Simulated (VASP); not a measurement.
# TmSb2Cl2 (P4/mmm) in VASP: notebook

TmSb2Cl2 is run at these levels: PBE; tasks: relaxation of cell and atoms, single point.

Program: VASP 6.6.1. These are calculated values, not measurements. Logs are shortened: lines on timing, memory, paths and dates and some standing lists are left out, and cuts for length are marked.

## Step 1: The cell of the first run

It takes space group P4/mmm (No. 123, tetragonal). Conventional cell: a = 4.983 Å, b = 4.983 Å, c = 5.770 Å, α = 90.00°, β = 90.00°, γ = 90.00°. Within 5.0 Å of Tm (site symmetry 4/mmm) lie 8 Cl at 3.78 Å and 8 Sb at 3.81 Å and 4 Tm at 4.98 Å. Sb (site symmetry mmm) has 4 Cl at 2.91 Å and 4 Sb at 3.52 Å and 4 Tm at 3.81 Å within 3.9 Å. Cl (site symmetry 4mm) has 2 Cl at 2.76 to 3.01 Å and 4 Sb at 2.91 Å within 3.6 Å.

The cell was generated, and may not be a known phase.

## Step 2: Relaxation of cell and atoms, PBE

The input, INCAR:

```
PREC = Accurate ; ENCUT = 500
EDIFF = 1E-7 ; ISMEAR = 0
SIGMA = 0.1 ; LREAL = F
LASPH = T ; NELM = 200
ALGO = Normal ; ISIF = 3
LWAVE = F ; LCHARG = F
GGA = PE ; IBRION = 2
NSW = 100 ; EDIFFG = -0.01
GGA_COMPAT = F ; NELMIN = 4
LMAXMIX = 6
```

The input, KPOINTS:

```
Automatic mesh
0
Gamma
  8 8 8
```

The input, POSCAR:

```
TmSb2Cl2
1.0
    4.9828054260      0.0000000000      0.0000000000
    0.0000000000      4.9828054260      0.0000000000
    0.0000000000      0.0000000000      5.7698296070
Tm Sb Cl
1 2 2
Direct
    0.0000000000      0.0000000000      0.0000000000
    0.0000000000      0.5000000000      0.5000000000
    0.5000000000      0.0000000000      0.5000000000
    0.5000000000      0.5000000000      0.2388501856
    0.5000000000      0.5000000000      0.7611498144
```

Potentials or basis: VASP PAW PBE potentials, release 64 (Tm_3, Sb, Cl), 4f in core.

Command:

```bash
> cat potpaw_PBE.64/Tm_3/POTCAR potpaw_PBE.64/Sb/POTCAR potpaw_PBE.64/Cl/POTCAR > POTCAR
> mpirun -np 1 vasp_std > vasp.out
```

OUTCAR:

```text
PREC = Accurate
   ENCUT = 500
   EDIFF = 1E-7
   ISMEAR = 0
   LREAL = F
   LASPH = T
   NELM = 200
   ISIF = 3
   GGA = PE
   IBRION = 2
   NSW = 100
   EDIFFG = -0.01
   NELMIN = 4

 ion  position               nearest neighbor table
   1  0.000  0.000  0.000-
   2  0.000  0.500  0.500-   4 2.91   5 2.91   4 2.91   5 2.91   3 3.52   3 3.52   3 3.52   3 3.52

   3  0.500  0.000  0.500-   4 2.91   5 2.91   4 2.91   5 2.91   2 3.52   2 3.52   2 3.52   2 3.52

   4  0.500  0.500  0.239-   2 2.91   3 2.91   3 2.91   2 2.91
   5  0.500  0.500  0.761-   2 2.91   3 2.91   3 2.91   2 2.91

  LATTYP: Found a simple tetragonal cell.
 ALAT       =     4.9828054260
 C/A-ratio  =     1.1579480059

  Lattice vectors:

 A1 = (   4.9828054260,   0.0000000000,   0.0000000000)
 A2 = (   0.0000000000,   4.9828054260,   0.0000000000)
 A3 = (   0.0000000000,   0.0000000000,   5.7698296070)

Analysis of symmetry for initial positions (statically):
=====================================================================
 Subroutine PRICEL returns:
 Original cell was already a primitive cell.

 Routine SETGRP: Setting up the symmetry group for a
 simple tetragonal supercell.

 Subroutine GETGRP returns: Found 16 space group operations
 (whereof 16 operations were pure point group operations)
 out of a pool of 16 trial point group operations.

The static configuration has the point symmetry D_4h.

Analysis of symmetry for dynamics (positions and initial velocities):
=====================================================================
 Subroutine PRICEL returns:
 Original cell was already a primitive cell.

 Routine SETGRP: Setting up the symmetry group for a
 simple tetragonal supercell.

 Subroutine GETGRP returns: Found 16 space group operations
 (whereof 16 operations were pure point group operations)
 out of a pool of 16 trial point group operations.

The dynamic configuration has the point symmetry D_4h.

 Subroutine INISYM returns: Found 16 space group operations
 (whereof 16 operations are pure point group operations),
 and found     1 'primitive' translations

----------------------------------------------------------------------------------------

                                     Primitive cell

  volume of cell :     143.2553

  direct lattice vectors                    reciprocal lattice vectors
     4.982805426  0.000000000  0.000000000     0.200690156  0.000000000  0.000000000
     0.000000000  4.982805426  0.000000000     0.000000000  0.200690156  0.000000000
     0.000000000  0.000000000  5.769829607     0.000000000  0.000000000  0.173315343

  length of vectors
     4.982805426  4.982805426  5.769829607     0.200690156  0.200690156  0.173315343

  position of ions in fractional coordinates (direct lattice)
     0.000000000  0.000000000  0.000000000
     0.000000000  0.500000000  0.500000000
     0.500000000  0.000000000  0.500000000
     0.500000000  0.500000000  0.238850186
     0.500000000  0.500000000  0.761149814

  ion indices of the primitive-cell ions
   primitive index   ion index
                 1           1
                 2           2
                 3           3
                 4           4
                 5           5

----------------------------------------------------------------------------------------

 KPOINTS: Automatic mesh

Automatic generation of k-mesh.
 Grid dimensions read from file:
 generate k-points for:    8    8    8

 Generating k-lattice:

  Cartesian coordinates                     Fractional coordinates (reciprocal lattice)
     0.025086270  0.000000000  0.000000000     0.125000000  0.000000000  0.000000000
     0.000000000  0.025086270  0.000000000     0.000000000  0.125000000  0.000000000
     0.000000000  0.000000000  0.021664418     0.000000000  0.000000000  0.125000000

  Length of vectors
     0.025086270  0.025086270  0.021664418

  Shift w.r.t. Gamma in fractional coordinates (k-lattice)
     0.000000000  0.000000000  0.000000000

 Subroutine IBZKPT returns following result:
 ===========================================

 Found     75 irreducible k-points:

 Following reciprocal coordinates:
            Coordinates               Weight
  0.000000  0.000000  0.000000      1.000000
  0.125000  0.000000  0.000000      4.000000
  0.250000  0.000000  0.000000      4.000000
  0.375000  0.000000  0.000000      4.000000
  0.500000  0.000000  0.000000      2.000000
  0.125000  0.125000  0.000000      4.000000
[... 16 lines left out ...]
  0.375000  0.125000  0.125000     16.000000
  0.500000  0.125000  0.125000      8.000000
 [... further k-points ...]
   k-points           NKPTS =     75   k-points in BZ     NKDIM =     75   number of bands    NBANDS=     20
   number of dos      NEDOS =    301   number of ions     NIONS =      5
   total plane-waves  NPLWV =  54432
   dimension x,y,z NGX =    36 NGY =   36 NGZ =   42
   dimension x,y,z NGXF=    72 NGYF=   72 NGZF=   84
   ions per type =               1   2   2
   NGX,Y,Z   is equivalent  to a cutoff of  12.01, 12.01, 12.10 a.u.
   NGXF,Y,Z  is equivalent  to a cutoff of  24.02, 24.02, 24.20 a.u.
 SYSTEM =  unknown system
   PREC   = accura    normal or accurate (medium, high low for compatibility)
   ISTART =      0    job   : 0-new  1-cont  2-samecut
   ICHARG =      2    charge: 1-file 2-atom 10-const
   ISPIN  =      1    spin polarized calculation?
   LNONCOLLINEAR =      F non collinear calculations
   LSORBIT =      F    spin-orbit coupling
   LASPH  =      T    aspherical Exc in radial PAW
   ENCUT  =  500.0 eV  36.75 Ry    6.06 a.u.   9.08  9.08 10.52*2*pi/ulx,y,z
   NELM   =    200;   NELMIN=  4; NELMDL= -5     # of ELM steps
   EDIFF  = 0.1E-06   stopping-criterion for ELM
   LREAL  =      F    real-space projection
   EDIFFG = -.1E-01   stopping-criterion for IOM
   NSW    =    100    number of steps for IOM
   IBRION =      2    ionic relax: 0-MD 1-quasi-New 2-CG
   NFREE  =      1    steps in history (QN), initial steepest desc. (CG)
   ISIF   =      3    stress and relaxation
   ISYM   =      2    0-nonsym 1-usesym 2-fastsym
   POTIM  = 0.5000    time-step for ionic-motion
   TEBEG  =    0.0;   TEEND  =   0.0 temperature during run
   PSTRESS=    0.0 pullay stress
   NELECT =      33.0000    total number of electrons
   NUPDOWN=      -1.0000    fix difference up-down
   EMIN   =  10.00;   EMAX   =-10.00  energy-range for DOS
   EFERMI =   0.00;   METHOD = LEGACY
   ISMEAR =     0;   SIGMA  =   0.10  broadening in eV -4-tet -1-fermi 0-gaus
   EFERMI_NEDOS =   21; number of points for ismear=-14 and -15
   IALGO  =     38    algorithm
   IMIX   =      4    mixing-type and parameters
     AMIX     =   0.40;   BMIX     =  1.00
     AMIX_MAG =   1.60;   BMIX_MAG =  1.00
  volume/ion in A,a.u.               =      28.65       193.35
  Fermi-wavevector in a.u.,A,eV,Ry     =   1.003558  1.896450 13.702821  1.007129
  Thomas-Fermi vector in A             =   2.136118
   LORBIT       =      0    0 simple, 1 ext, 2 COOP (PROOUT), +10 PAW based schemes
   GGA     = PE    functional components
   LHFCALC =     F    Hartree Fock is set to
   AEXX    =    0.0000 exact exchange contribution
   IVDW    =     0    specifies the selected vdW correction
   LEPSILON=     F    determine dielectric tensor
   LRPA    =     F    only Hartree local field effects (RPA)
 conjugate gradient relaxation of ions
 non-spin polarized calculation
 Gauss-broadening in eV      SIGMA  =   0.10
  energy-cutoff  :      500.00
  volume of cell :      143.26
 maximum number of plane-waves:      3677
   NGX = 19   NGY = 19   NGZ = 21

--------------------------------------- Ionic step        1  -------------------------------------------

 number of electron      33.0000000 magnetization

 Free energy of the ion-electron system (eV)
  ---------------------------------------------------
  ext. energy  EPLUGINS =         0.00000000
  ---------------------------------------------------
  free energy    TOTEN  =       -15.72639605 eV

  energy without entropy =      -15.71585931  energy(sigma->0) =      -15.72112768

------------------------ aborting loop because EDIFF is reached ----------------------------------------

  FORCE on cell =-STRESS in cart. coord.  units (eV):
  Direction    XX          YY          ZZ          XY          YZ          ZX
  --------------------------------------------------------------------------------------
  -------------------------------------------------------------------------------------
  Total       -0.1153571     -0.1153571     -0.0615694      0.0000000     -0.0000000     -0.0000000
  in kB       -1.2901613     -1.2901613     -0.6885958      0.0000000     -0.0000000     -0.0000000
  external PRESSURE =      -1.0896395 kB  Pullay stress =       0.0000000 kB

 VOLUME and BASIS-vectors are now :
 -----------------------------------------------------------------------------
  energy-cutoff  :      500.00
  volume of cell :      143.26
      direct lattice vectors                 reciprocal lattice vectors
     4.982805426  0.000000000  0.000000000     0.200690156  0.000000000  0.000000000
     0.000000000  4.982805426  0.000000000     0.000000000  0.200690156  0.000000000
     0.000000000  0.000000000  5.769829607     0.000000000  0.000000000  0.173315343

 POSITION                                       TOTAL-FORCE (eV/Angst)
 -----------------------------------------------------------------------------------
      0.00000      0.00000      0.00000         0.000000      0.000000      0.000000
      0.00000      2.49140      2.88491         0.000000      0.000000      0.000000
      2.49140      0.00000      2.88491         0.000000      0.000000      0.000000
      2.49140      2.49140      1.37812        -0.000000     -0.000000      0.023121
      2.49140      2.49140      4.39170         0.000000      0.000000     -0.023121
 -----------------------------------------------------------------------------------
    total drift:                                0.000000      0.000000      0.000000

  FREE ENERGIE OF THE ION-ELECTRON SYSTEM (eV)
  ---------------------------------------------------
  free  energy   TOTEN  =       -15.7263960497 eV

  energy  without entropy=      -15.7158593073  energy(sigma->0) =      -15.72112768

--------------------------------------- Ionic step        2  -------------------------------------------

 number of electron      33.0000001 magnetization

 Free energy of the ion-electron system (eV)
  ---------------------------------------------------
  ext. energy  EPLUGINS =         0.00000000
  ---------------------------------------------------
  free energy    TOTEN  =       -15.72655431 eV

  energy without entropy =      -15.71602227  energy(sigma->0) =      -15.72128829

 E-fermi :   5.1568     XC(G=0):  -9.2933

 val. band max:        5.1327223470   @ k =   0.3750   0.3750   0.1250
 cond. band min:       5.1580465725   @ k =   0.5000   0.0000   0.0000
 fundamental gap:      0.0253242256
 Fermi energy:         5.1567714677

 k-point     1 :       0.0000    0.0000    0.0000
  band No.  band energies     occupation
      1     -22.5124      2.00000
      2     -22.5124      2.00000
      3     -22.4295      2.00000
      4     -11.8444      2.00000
      5     -10.5346      2.00000
      6      -4.8740      2.00000
[... 12 lines left out ...]
     19       5.7122      0.00000
     20       6.1636      0.00000

 k-point     2 :       0.1250    0.0000    0.0000
  band No.  band energies     occupation
      1     -22.5130      2.00000
      2     -22.5123      2.00000
      3     -22.4295      2.00000
      4     -11.8322      2.00000
      5     -10.5297      2.00000
      6      -4.8729      2.00000
[... 498 lines left out ...]
 k-point    24 :       0.5000    0.1250    0.1250
  band No.  band energies     occupation
      1     -22.5163      2.00000
      2     -22.5126      2.00000
      3     -22.4291      2.00000
      4     -11.7109      2.00000
      5     -10.5569      2.00000
      6      -4.8686      2.00000
[... 12 lines left out ...]
     19       5.8737      0.00000
     20       6.1113      0.00000

 [... further k-points ...]

------------------------ aborting loop because EDIFF is reached ----------------------------------------

  FORCE on cell =-STRESS in cart. coord.  units (eV):
  Direction    XX          YY          ZZ          XY          YZ          ZX
  --------------------------------------------------------------------------------------
  -------------------------------------------------------------------------------------
  Total        0.0088898      0.0088898      0.0211309      0.0000000      0.0000000      0.0000000
  in kB        0.0997049      0.0997049      0.2369973      0.0000000      0.0000000      0.0000000
  external PRESSURE =       0.1454690 kB  Pullay stress =       0.0000000 kB

 VOLUME and BASIS-vectors are now :
 -----------------------------------------------------------------------------
  energy-cutoff  :      500.00
  volume of cell :      142.85
      direct lattice vectors                 reciprocal lattice vectors
     4.977259432  0.000000000 -0.000000000     0.200913779 -0.000000000 -0.000000000
     0.000000000  4.977259432 -0.000000000     0.000000000  0.200913779  0.000000000
     0.000000000 -0.000000000  5.766402017     0.000000000  0.000000000  0.173418363

 POSITION                                       TOTAL-FORCE (eV/Angst)
 -----------------------------------------------------------------------------------
      0.00000     -0.00000      0.00000        -0.000000      0.000000      0.000000
      0.00000      2.48863      2.88320        -0.000000      0.000000      0.000000
      2.48863     -0.00000      2.88320        -0.000000      0.000000      0.000000
      2.48863      2.48863      1.37842        -0.000000      0.000000     -0.001489
      2.48863      2.48863      4.38798         0.000000     -0.000000      0.001489
 -----------------------------------------------------------------------------------
    total drift:                                0.000000      0.000000      0.000000

  FREE ENERGIE OF THE ION-ELECTRON SYSTEM (eV)
  ---------------------------------------------------
  free  energy   TOTEN  =       -15.7265543144 eV

  energy  without entropy=      -15.7160222717  energy(sigma->0) =      -15.72128829

 reached required accuracy - stopping structural energy minimisation
```

Run time: 2.2 min. Hardware: 1 thread of Intel Xeon 6975P-C (Granite Rapids), shared host; peak memory 0.38 GiB.

Results:

```
Free energy                           : -15.7266 eV
Relaxed volume                        : 28.57 Å³/atom
Relaxed cell                          : a = 4.977 Å, b = 4.977 Å, c = 5.766 Å, α = 90.00°, β = 90.00°, γ = 90.00°
Space group after relaxing (to 0.1 Å) : P4/mmm (No. 123)
Energy gained by relaxing             : 0.0 meV/atom
Ionic steps                           : 2
Pressure after relaxing               : 0.0 GPa
Band gap on the k mesh                : zero (an odd number of electrons rules out a gap without spin polarisation)
```

Step by step:
```tsv
step	energy change (eV)	largest force (eV/Å)	pressure (GPa)	volume (Å³)
1	0.0000	0.0231	-0.11	143.26
2	-0.0002	0.0015	0.01	142.85
```

Final structure:
```
CELL_PARAMETERS angstrom
4.97726 0.00000 0.00000
0.00000 4.97726 0.00000
0.00000 0.00000 5.76640
ATOMIC_POSITIONS crystal
Tm 0.00000 0.00000 0.00000
Sb 0.00000 0.50000 0.50000
Sb 0.50000 0.00000 0.50000
Cl 0.50000 0.50000 0.23904
Cl 0.50000 0.50000 0.76096
```

Levels at points of the mesh, in eV from the Fermi level:
```tsv
k point	band 15	band 16	band 17	band 18	band 19	band 20
(0.00, 0.00, 0.00)	-0.85	-0.85	-0.35	-0.27	0.56	1.01
(0.50, 0.00, 0.00)	-1.35	-1.35	0.00	0.70	0.77	0.81
(0.50, 0.50, 0.00)	-0.38	0.28	0.28	1.23	1.52	1.91
(0.00, 0.00, 0.50)	-1.64	-0.87	-0.87	1.19	1.42	1.69
(0.50, 0.00, 0.50)	-1.63	-1.15	-0.59	0.87	0.89	1.46
(0.50, 0.50, 0.50)	-0.81	0.71	0.71	0.73	1.32	1.48
```

Caveat: spin-orbit coupling is left out, which moves the levels of the heavy elements; the 4f electrons are frozen in the core, so they carry no moment and show no levels; an odd number of electrons without spin polarisation forces a metal; a magnetic or distorted state may lie lower; the run has no spin polarisation.

(Continued in part 2 of 2.)

The gap in the log of VASP goes by the Fermi energy; the results here count the filled bands.